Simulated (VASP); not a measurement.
Input of a VASP 6.6.1 run:

POSCAR

```
ZrO2
1.0
    3.1308994373      0.0000000000      0.0000000000
   -1.5654497186      2.7114384494      0.0000000000
    0.0000000000      0.0000000000     29.6912573608
Zr O
1 2
Direct
    0.3333333333      0.6666666667      0.3031195308
    0.6666666667      0.3333333333      0.3420492487
    0.6666666667      0.3333333333      0.2641898129
```

Contents of INCAR.step1:

```
SYSTEM = ZrO2
  PREC = Accurate
  ENCUT = 580
  ISMEAR = 0
  SIGMA = 0.01
  LREAL = .FALSE.
  LASPH = .TRUE.
  NELM = 120
  LDIPOL = .TRUE.
  IDIPOL = 3
  DIPOL = 0.5 0.5 0.303
  NBANDS = 19
  GGA = PE
  ALGO = Normal
  EDIFF = 1E-5
  LWAVE = .TRUE.
  LCHARG = .FALSE.
  GGA_COMPAT = .FALSE.
  NELMDL = -8
```

Contents of INCAR.step2:

```
SYSTEM = ZrO2
  PREC = Accurate
  ENCUT = 580
  EDIFF = 1E-6
  ISMEAR = 0
  SIGMA = 0.01
  LREAL = .FALSE.
  LASPH = .TRUE.
  NELM = 120
  ALGO = Normal
  ISIF = 2
  LWAVE = .FALSE.
  LCHARG = .FALSE.
  LDIPOL = .TRUE.
  IDIPOL = 3
  DIPOL = 0.5 0.5 0.303
  METAGGA = R2SCAN
  LMIXTAU = .TRUE.
  NBANDS = 19
  ISTART = 1
  GGA_COMPAT = .FALSE.
```

Contents of KPOINTS:

```
Automatic mesh
0
G
  6 6 1
  0 0 0
```

Potentials or basis: VASP PAW PBE potentials, release 64 (Zr_sv, O).

Launch:

```sh
$ cat potpaw_PBE.64/Zr_sv/POTCAR potpaw_PBE.64/O/POTCAR > POTCAR
$ cp INCAR.step1 INCAR
$ mpirun -np 1 vasp_std > vasp.out
$ cp INCAR.step2 INCAR
$ mpirun -np 1 vasp_std > vasp.out
```

(1) Predict the band gap on the k mesh.

(2) What does it give for the largest force?

Answers

(1) 2.13 eV (least direct gap 2.39 eV).

(2) 0.022 eV/Å.

Caveat: the PAW data sets were made with another functional, which shifts forces and pressure a little.

Time and hardware: the r2SCAN single point behind this (3 atoms in its input) took 6.9 min (wall time) on one MPI rank of Intel Xeon (Emerald Rapids). The host was shared with other jobs, which can slow a run.
